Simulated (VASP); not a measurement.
Ti2O: single point with PBEsol

Ti2O:

```
Ti O
1.0
     2.91940    0.00000    0.00000
    -1.45970    2.52827    0.00000
     0.00000    0.00000    4.71300
Ti O
2 1
Cartesian
  1.4597 0.8428 1.3137
  0.0000 1.6855 3.3993
  0.0000 0.0000 0.0000
```

```json
{
  "Program": "VASP 6.6.1",
  "Task": "single point",
  "Functional": "PBEsol",
  "Potentials or basis": "VASP PAW PBE potentials, release 64 (Ti_sv, O)",
  "Cutoff": "600 eV",
  "k mesh": "12 × 12 × 7",
  "Occupations": "methfessel-paxton, width 0.1 eV",
  "Spin": "no spin polarisation"
}
```

| Quantity | Value |
| --- | --- |
| Pressure | 4.6 GPa |
| Largest force | 1.274 eV/Å |
| Band gap on the k mesh | zero (bands 15 and 16 overlap by 0.88 eV) |

Forces on the atoms (eV/Å):
```
Ti   0.000  0.000 -1.274
Ti   0.000  0.000  1.274
O    0.000  0.000  0.000
```

Stress tensor (GPa, compression positive):
```
2.96 0.00 0.00
0.00 2.96 0.00
0.00 0.00 7.84
```

Levels at points of the mesh, in eV from the Fermi level:
```tsv
k point	band 12	band 13	band 14	band 15	band 16	band 17	band 18	band 19
(0.00, 0.00, 0.00)	-5.77	-3.74	-0.44	0.34	0.43	0.43	0.92	0.92
(0.50, 0.00, 0.00)	-6.31	-2.87	-1.40	-0.47	1.23	1.67	2.96	3.05
```

Run time: 2.6 min on 1 thread of Intel Xeon 8481C, on a shared host, peak memory 0.22 GiB.

Caveat: the cell stands under pressure; the PAW data sets were made with another functional, which shifts forces and pressure a little.
